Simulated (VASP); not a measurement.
Write the native input for VASP 6.6.1 that does the following.

| Item | Value |
| --- | --- |
| Task | single point |
| Functional | PBE |
| Potentials or basis | VASP PAW PBE potentials, release 64 (Zr_sv, O) |
| Cutoff | 520 eV |
| k mesh | 4 × 5 × 5 |
| Occupations | fermi-dirac, width 0.02 eV |
| Spin | no spin polarisation |
| Dipole correction | no |
| Further INCAR settings | ALGO = Normal; EDIFF = 1e-07; NBANDS = 60 |

The structure of ZrO2 (Baddeleyite) lies in POSCAR:

```
ZrO2
1.0
    5.2600000000      0.0000000000      0.0000000000
    0.0000000000      5.0680000000      0.0000000000
    0.0000000000      0.0000000000      5.0770000000
Zr O
4 8
Direct
    0.9689844297      0.7329411208      0.7535329873
    0.0310155703      0.2670588792      0.2535329873
    0.4689844297      0.2670588792      0.7535329873
    0.5310155703      0.7329411208      0.2535329873
    0.6314817760      0.9287037618      0.8894076373
    0.3685182240      0.0712962382      0.3894076373
    0.1314817760      0.0712962382      0.8894076373
    0.8685182240      0.9287037618      0.3894076373
    0.7671679258      0.4609641840      0.0010593755
    0.2328320742      0.5390358160      0.5010593755
    0.2671679258      0.5390358160      0.0010593755
    0.7328320742      0.4609641840      0.5010593755
```

One way to write it, as run:

INCAR

```
SYSTEM = ZrO2
ALGO     = Normal         ! electronic algorithm
EDIFF    = 1E-7           ! SCF threshold, eV
ENCUT    = 520            ! plane-wave cutoff, eV
GGA      = PE             ! functional
ISIF     = 2              ! what is computed and relaxed
ISMEAR   = -1             ! smearing method
LASPH    = .True.         ! aspherical terms in the spheres
LCHARG   = .False.        ! write CHGCAR
LREAL    = .False.        ! projectors in reciprocal space
LWAVE    = .False.        ! write WAVECAR
NBANDS   = 60             ! bands
NELM     = 100            ! most SCF steps
PREC     = Accurate       ! precision mode
SIGMA    = 0.02           ! smearing width, eV
```

KPOINTS

```
k-points
0
Gamma
  4 5 5
  0 0 0
```

Potentials or basis: VASP PAW PBE potentials, release 64 (Zr_sv, O).

Run with:

```bash
$ cat potpaw_PBE.64/Zr_sv/POTCAR potpaw_PBE.64/O/POTCAR > POTCAR
$ mpirun -np 1 vasp_std > vasp.out
```

It gave:

- Pressure: 5.9 GPa
- Largest force: 0.021 eV/Å
- Band gap on the k mesh: 3.91 eV, indirect (least direct gap 4.07 eV)

Run time: 2.9 min on 1 thread of Intel(R) Xeon(R) Platinum 8488C (Sapphire Rapids), on a shared host, peak memory 0.33 GiB.
